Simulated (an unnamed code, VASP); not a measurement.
**One calculation of InP, two programs**

```
In P
1.0
     0.00000    2.93546    2.70063
     2.93546    0.00000    2.70063
     2.93546    2.93546    0.00000
In P
1 1
Direct
  0.00000 0.00000 0.00000
  0.50000 0.50000 0.50000
```

Alike in both runs: task single point; functional PBEsol; k mesh 16 × 16 × 16; occupations gaussian, width 0.15 eV; no spin polarisation.

|  | VASP | unnamed code |
| --- | --- | --- |
| version | VASP 6.6.1 | unnamed code |
| potentials or method | VASP PAW PBE potentials, release 64 (In_d, P) | scalar-relativistic, plane waves, PAW |
| plane-wave cutoff (eV) | 520 | 420 |
| valence electrons in the cell | 18 | 18 |

|  | VASP | unnamed code | unnamed code less VASP |
| --- | --- | --- | --- |
| gap on the k mesh at the Fermi level (eV) | none | none | - |
| pressure (GPa) | -7.4 | -7.4 | -0.01 |
| traceless stress, the component that is largest in VASP (GPa) | 4.10 | 4.10 | 0.000 |

VASP's potentials were made for PBE, not for PBEsol. A gap of «none» marks a metal or a gap that the smearing closes. With one functional, cell and mesh, what is left measures potentials, basis and numerics.

How long it took:

- unnamed code: 31 s of wall time on 1 thread of an Intel Xeon at 2.5 GHz (Skylake/Cascade Lake), started by `dft run input.yaml --threads 1 --pin off --max-ram 2560MiB --backend cpu --events-out ev --progress --plain --runs-dir out`.

Each run was timed once on a shared host, so it is rough. A run may also have computed things that aren't shown. The unnamed code was a development build. These times show the scale of the cost.
